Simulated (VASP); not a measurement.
# Zr2NiCl4 (P4/mmm) in VASP: single point with r2SCAN

Aim: the single point of Zr2NiCl4 with r2SCAN.

All numbers are computed with VASP 6.6.1; they aren't measurements. Logs are shortened: lines on timing, memory, paths and dates and some standing lists are left out, and cuts for length are marked.

## 1. The cell of the first run

Symmetry: P4/mmm, No. 123, tetragonal system. Conventional cell: a = 6.534 Å, b = 6.534 Å, c = 3.858 Å, α = 90.00°, β = 90.00°, γ = 90.00°. Cl (site symmetry m2m) has 1 Ni at 2.15 Å within 2.8 Å. Within 2.8 Å of Ni (site symmetry 4/mmm) lie 4 Cl at 2.15 Å. Within 4.0 Å of Zr (site symmetry mmm) lie 8 Cl at 3.01 Å and 4 Ni at 3.79 Å and 2 Zr at 3.86 Å.

## 2. Single point, r2SCAN

File POSCAR:

```
Zr2NiCl4
1.0
    6.5342751500      0.0000000000      0.0000000000
    0.0000000000      6.5342751500      0.0000000000
    0.0000000000      0.0000000000      3.8578650100
Cl Ni Zr
4 1 2
Direct
    0.2323000000      0.2323000000      0.0000000000
    0.7677000000      0.2323000000      0.0000000000
    0.7677000000      0.7677000000      0.0000000000
    0.2323000000      0.7677000000      0.0000000000
    0.0000000000      0.0000000000      0.0000000000
    0.0000000000      0.5000000000      0.5000000000
    0.5000000000      0.0000000000      0.5000000000
```

File INCAR.step1:

```
PREC     = Accurate       # precision mode
ENCUT    = 520            # plane-wave cutoff, eV
ISMEAR   = -1             # smearing method
SIGMA    = 0.1            # smearing width, eV
LREAL    = False          # projectors in reciprocal space
LASPH    = True           # aspherical terms in the spheres
NELM     = 100            # most SCF steps
NBANDS   = 40             # bands
GGA      = PE             # functional
ALGO     = Normal         # electronic algorithm
EDIFF    = 1E-4           # SCF threshold, eV
LWAVE    = True           # write WAVECAR
LCHARG   = False          # write CHGCAR
```

File INCAR.step2:

```
PREC     = Accurate       # precision mode
ENCUT    = 520            # plane-wave cutoff, eV
EDIFF    = 1E-6           # SCF threshold, eV
ISMEAR   = -1             # smearing method
SIGMA    = 0.1            # smearing width, eV
LREAL    = False          # projectors in reciprocal space
LASPH    = True           # aspherical terms in the spheres
NELM     = 100            # most SCF steps
ALGO     = Normal         # electronic algorithm
ISIF     = 2              # what is computed and relaxed
LWAVE    = False          # write WAVECAR
LCHARG   = True           # write CHGCAR
METAGGA  = R2SCAN         # meta-GGA
LMIXTAU  = True         
LELF     = True           # ELF
LVHAR    = True         
NBANDS   = 40             # bands
ISTART   = 1
```

File KPOINTS:

```
regular mesh
0
Gamma
  5 5 9
```

Potentials or basis: VASP PAW PBE potentials, release 64 (Cl, Ni, Zr_sv).

On the command line:

```console
cat potpaw_PBE.64/Cl/POTCAR potpaw_PBE.64/Ni/POTCAR potpaw_PBE.64/Zr_sv/POTCAR > POTCAR
cp INCAR.step1 INCAR
mpirun -np 1 vasp_std > vasp.out
cp INCAR.step2 INCAR
mpirun -np 1 vasp_std > vasp.out
```

OUTCAR:

```text
PREC = Accurate
   ENCUT = 520
   EDIFF = 1E-6
   ISMEAR = -1
   LREAL = False
   LASPH = True
   NELM = 100
   ISIF = 2
   METAGGA = R2SCAN
   ISTART = 1

 ion  position               nearest neighbor table
   1  0.232  0.232  0.000-   5 2.15   6 3.01   7 3.01   6 3.01   7 3.01
   2  0.768  0.232  0.000-   5 2.15   6 3.01   7 3.01   6 3.01   7 3.01
   3  0.768  0.768  0.000-   5 2.15   6 3.01   7 3.01   6 3.01   7 3.01
   4  0.232  0.768  0.000-   5 2.15   6 3.01   7 3.01   6 3.01   7 3.01
   5  0.000  0.000  0.000-   1 2.15   2 2.15   3 2.15   4 2.15
   6  0.000  0.500  0.500-   1 3.01   2 3.01   3 3.01   4 3.01   1 3.01   2 3.01   3 3.01   4 3.01

   7  0.500  0.000  0.500-   1 3.01   2 3.01   3 3.01   4 3.01   1 3.01   2 3.01   3 3.01   4 3.01

  LATTYP: Found a simple tetragonal cell.
 ALAT       =     6.5342751500
 C/A-ratio  =     0.5904044322

  Lattice vectors:

 A1 = (   6.5342751500,   0.0000000000,   0.0000000000)
 A2 = (   0.0000000000,   6.5342751500,   0.0000000000)
 A3 = (   0.0000000000,   0.0000000000,   3.8578650100)

Analysis of symmetry for initial positions (statically):
=====================================================================
 Subroutine PRICEL returns:
 Original cell was already a primitive cell.

 Routine SETGRP: Setting up the symmetry group for a
 simple tetragonal supercell.

 Subroutine GETGRP returns: Found 16 space group operations
 (whereof 16 operations were pure point group operations)
 out of a pool of 16 trial point group operations.

The static configuration has the point symmetry D_4h.

Analysis of symmetry for dynamics (positions and initial velocities):
=====================================================================
 Subroutine PRICEL returns:
 Original cell was already a primitive cell.

 Routine SETGRP: Setting up the symmetry group for a
 simple tetragonal supercell.

 Subroutine GETGRP returns: Found 16 space group operations
 (whereof 16 operations were pure point group operations)
 out of a pool of 16 trial point group operations.

The dynamic configuration has the point symmetry D_4h.

 Subroutine INISYM returns: Found 16 space group operations
 (whereof 16 operations are pure point group operations),
 and found     1 'primitive' translations

----------------------------------------------------------------------------------------

                                     Primitive cell

  volume of cell :     164.7183

  direct lattice vectors                    reciprocal lattice vectors
     6.534275150  0.000000000  0.000000000     0.153039163  0.000000000  0.000000000
     0.000000000  6.534275150  0.000000000     0.000000000  0.153039163  0.000000000
     0.000000000  0.000000000  3.857865010     0.000000000  0.000000000  0.259210729

  length of vectors
     6.534275150  6.534275150  3.857865010     0.153039163  0.153039163  0.259210729

  position of ions in fractional coordinates (direct lattice)
     0.232300000  0.232300000  0.000000000
     0.767700000  0.232300000  0.000000000
     0.767700000  0.767700000  0.000000000
     0.232300000  0.767700000  0.000000000
     0.000000000  0.000000000  0.000000000
     0.000000000  0.500000000  0.500000000
     0.500000000  0.000000000  0.500000000

  ion indices of the primitive-cell ions
   primitive index   ion index
                 1           1
                 2           2
                 3           3
                 4           4
                 5           5
                 6           6
                 7           7

----------------------------------------------------------------------------------------

 KPOINTS: regular mesh

Automatic generation of k-mesh.
 Grid dimensions read from file:
 generate k-points for:    5    5    9

 Generating k-lattice:

  Cartesian coordinates                     Fractional coordinates (reciprocal lattice)
     0.030607833  0.000000000  0.000000000     0.200000000  0.000000000  0.000000000
     0.000000000  0.030607833  0.000000000     0.000000000  0.200000000  0.000000000
     0.000000000  0.000000000  0.028801192     0.000000000  0.000000000  0.111111111

  Length of vectors
     0.030607833  0.030607833  0.028801192

  Shift w.r.t. Gamma in fractional coordinates (k-lattice)
     0.000000000  0.000000000  0.000000000

 Subroutine IBZKPT returns following result:
 ===========================================

 Found     30 irreducible k-points:

 Following reciprocal coordinates:
            Coordinates               Weight
  0.000000  0.000000  0.000000      1.000000
  0.200000  0.000000  0.000000      4.000000
  0.400000  0.000000  0.000000      4.000000
  0.200000  0.200000  0.000000      4.000000
  0.400000  0.200000  0.000000      8.000000
  0.400000  0.400000  0.000000      4.000000
[... 16 lines left out ...]
  0.400000  0.200000  0.333333     16.000000
  0.400000  0.400000  0.333333      8.000000
 [... further k-points ...]
   k-points           NKPTS =     30   k-points in BZ     NKDIM =     30   number of bands    NBANDS=     40
   number of dos      NEDOS =    301   number of ions     NIONS =      7
   total plane-waves  NPLWV =  75000
   dimension x,y,z NGX =    50 NGY =   50 NGZ =   30
   dimension x,y,z NGXF=   100 NGYF=  100 NGZF=   60
   ions per type =               4   1   2
   NGX,Y,Z   is equivalent  to a cutoff of  12.72, 12.72, 12.93 a.u.
   NGXF,Y,Z  is equivalent  to a cutoff of  25.44, 25.44, 25.86 a.u.
 SYSTEM =  unknown system
   PREC   = accura    normal or accurate (medium, high low for compatibility)
   ISTART =      1    job   : 0-new  1-cont  2-samecut
   ICHARG =      0    charge: 1-file 2-atom 10-const
   ISPIN  =      1    spin polarized calculation?
   LNONCOLLINEAR =      F non collinear calculations
   LSORBIT =      F    spin-orbit coupling
   LASPH  =      T    aspherical Exc in radial PAW
   ENCUT  =  520.0 eV  38.22 Ry    6.18 a.u.  12.15 12.15  7.17*2*pi/ulx,y,z
   NELM   =    100;   NELMIN=  2; NELMDL=  0     # of ELM steps
   EDIFF  = 0.1E-05   stopping-criterion for ELM
   LREAL  =      F    real-space projection
   EDIFFG = 0.1E-04   stopping-criterion for IOM
   NSW    =      0    number of steps for IOM
   IBRION =     -1    ionic relax: 0-MD 1-quasi-New 2-CG
   NFREE  =      0    steps in history (QN), initial steepest desc. (CG)
   ISIF   =      2    stress and relaxation
   ISYM   =      2    0-nonsym 1-usesym 2-fastsym
   POTIM  = 0.5000    time-step for ionic-motion
   TEBEG  =    0.0;   TEEND  =   0.0 temperature during run
   PSTRESS=    0.0 pullay stress
   NELECT =      62.0000    total number of electrons
   NUPDOWN=      -1.0000    fix difference up-down
   EMIN   =  10.00;   EMAX   =-10.00  energy-range for DOS
   EFERMI =   0.00;   METHOD = LEGACY
   ISMEAR =    -1;   SIGMA  =   0.10  broadening in eV -4-tet -1-fermi 0-gaus
   EFERMI_NEDOS =   21; number of points for ismear=-14 and -15
   IALGO  =     38    algorithm
   IMIX   =      4    mixing-type and parameters
     AMIX     =   0.40;   BMIX     =  1.00
     AMIX_MAG =   1.60;   BMIX_MAG =  1.00
  volume/ion in A,a.u.               =      23.53       158.80
  Fermi-wavevector in a.u.,A,eV,Ry     =   1.182020  2.233694 19.009665  1.397171
  Thomas-Fermi vector in A             =   2.318282
   LORBIT       =      0    0 simple, 1 ext, 2 COOP (PROOUT), +10 PAW based schemes
   METAGGA = R2SCAN    functional components
   LHFCALC =     F    Hartree Fock is set to
   AEXX    =    0.0000 exact exchange contribution
   IVDW    =     0    specifies the selected vdW correction
   LEPSILON=     F    determine dielectric tensor
   LRPA    =     F    only Hartree local field effects (RPA)
 non-spin polarized calculation
  energy-cutoff  :      520.00
  volume of cell :      164.72
 maximum number of plane-waves:      4463
 NGX is ok and might be reduce to    50
   NGX = 25   NGY = 25   NGZ = 15

 number of electron      62.0000019 magnetization

 Free energy of the ion-electron system (eV)
  ---------------------------------------------------
  ext. energy  EPLUGINS =         0.00000000
  ---------------------------------------------------
  free energy    TOTEN  =       -84.10061788 eV

  energy without entropy =      -83.73224081  energy(sigma->0) =      -83.91642935

 E-fermi :   6.4602     XC(G=0):  -9.8523

 val. band max:        6.4484100007   @ k =   0.2000   0.0000   0.0000
 cond. band min:       6.4605677890   @ k =   0.2000   0.2000   0.4444
 fundamental gap:      0.0121577883
 Fermi energy:         6.4601779423

 k-point     1 :       0.0000    0.0000    0.0000
  band No.  band energies     occupation
      1     -45.9224      2.00000
      2     -45.9218      2.00000
      3     -23.2910      2.00000
      4     -23.2910      2.00000
      5     -23.2495      2.00000
      6     -23.2495      2.00000
[... 32 lines left out ...]
     39       8.3952      0.00000
     40       8.3952      0.00000

 k-point     2 :       0.2000    0.0000    0.0000
  band No.  band energies     occupation
      1     -45.9223      2.00000
      2     -45.9219      2.00000
      3     -23.2905      2.00000
      4     -23.2904      2.00000
      5     -23.2501      2.00000
      6     -23.2501      2.00000
[... 32 lines left out ...]
     39       8.1632      0.00000
     40       8.2331      0.00000

 k-point     3 :       0.4000    0.0000    0.0000
  band No.  band energies     occupation
      1     -45.9222      2.00000
      2     -45.9220      2.00000
      3     -23.2897      2.00000
      4     -23.2895      2.00000
      5     -23.2511      2.00000
      6     -23.2510      2.00000
[... 853 lines left out ...]
  band No.  band energies     occupation
      1     -45.9188      2.00000
      2     -45.9186      2.00000
      3     -23.2885      2.00000
      4     -23.2861      2.00000
      5     -23.2827      2.00000
      6     -23.2748      2.00000
[... 32 lines left out ...]
     39       8.2326      0.00000
     40       9.1662      0.00000

 k-point    24 :       0.4000    0.4000    0.3333
  band No.  band energies     occupation
      1     -45.9187      2.00000
      2     -45.9187      2.00000
      3     -23.2877      2.00000
      4     -23.2867      2.00000
      5     -23.2852      2.00000
      6     -23.2724      2.00000
[... 32 lines left out ...]
     39       8.0427      0.00000
     40       8.9204      0.00000

 [... further k-points ...]

------------------------ aborting loop because EDIFF is reached ----------------------------------------

  FORCE on cell =-STRESS in cart. coord.  units (eV):
  Direction    XX          YY          ZZ          XY          YZ          ZX
  --------------------------------------------------------------------------------------
  -------------------------------------------------------------------------------------
  Total        1.1694492      1.1694492    -15.4589509      0.0000000      0.0000000      0.0000000
  in kB       11.3749655     11.3749655   -150.3656851      0.0000000      0.0000000      0.0000000
  external PRESSURE =     -42.5385847 kB  Pullay stress =       0.0000000 kB

 VOLUME and BASIS-vectors are now :
 -----------------------------------------------------------------------------
  energy-cutoff  :      520.00
  volume of cell :      164.72
      direct lattice vectors                 reciprocal lattice vectors
     6.534275150  0.000000000  0.000000000     0.153039163  0.000000000  0.000000000
     0.000000000  6.534275150  0.000000000     0.000000000  0.153039163  0.000000000
     0.000000000  0.000000000  3.857865010     0.000000000  0.000000000  0.259210729

 POSITION                                       TOTAL-FORCE (eV/Angst)
 -----------------------------------------------------------------------------------
      1.51791      1.51791      0.00000         1.338686      1.338686     -0.000000
      5.01636      1.51791      0.00000        -1.338686      1.338686     -0.000000
      5.01636      5.01636      0.00000        -1.338686     -1.338686      0.000000
      1.51791      5.01636      0.00000         1.338686     -1.338686      0.000000
      0.00000      0.00000      0.00000         0.000000      0.000000     -0.000000
      0.00000      3.26714      1.92893         0.000000      0.000000     -0.000000
      3.26714      0.00000      1.92893         0.000000      0.000000     -0.000000
 -----------------------------------------------------------------------------------
    total drift:                                0.000000     -0.000000      0.000000

  FREE ENERGIE OF THE ION-ELECTRON SYSTEM (eV)
  ---------------------------------------------------
  free  energy   TOTEN  =       -84.1006178818 eV

  energy  without entropy=      -83.7322408142  energy(sigma->0) =      -83.91642935
```

It took 17 min on 1 thread of Intel Xeon Platinum 8259CL at 2.50GHz (Skylake/Cascade Lake), shared host; peak memory 0.4 GiB.

Results:

```yaml
Free_energy: -84.1006 eV
Pressure: -4.3 GPa
Largest_force: 1.893 eV/Å
Band_gap_on_the_k_mesh: zero (bands 31 and 32 overlap by 0.32 eV)
```

Forces on the atoms (eV/Å):
```
Cl   1.339  1.339  0.000
Cl  -1.339  1.339  0.000
Cl  -1.339 -1.339  0.000
Cl   1.339 -1.339  0.000
Ni   0.000  0.000  0.000
Zr   0.000  0.000  0.000
Zr   0.000  0.000  0.000
```

Levels at points of the mesh, in eV from the Fermi level:
| k point | band 27 | band 28 | band 29 | band 30 | band 31 | band 32 | band 33 | band 34 | band 35 | band 36 |
| --- | --- | --- | --- | --- | --- | --- | --- | --- | --- | --- |
| (0.00, 0.00, 0.00) | -1.94 | -1.70 | -1.70 | -0.25 | -0.11 | -0.02 | 0.01 | 0.35 | 0.35 | 0.38 |

Caveat: the cell stands under tension; the PAW data sets were made with another functional, which shifts forces and pressure a little; the run has no spin polarisation; semilocal functionals often make such compounds metallic where correlation or magnetic order opens a gap, which also shifts bond lengths.
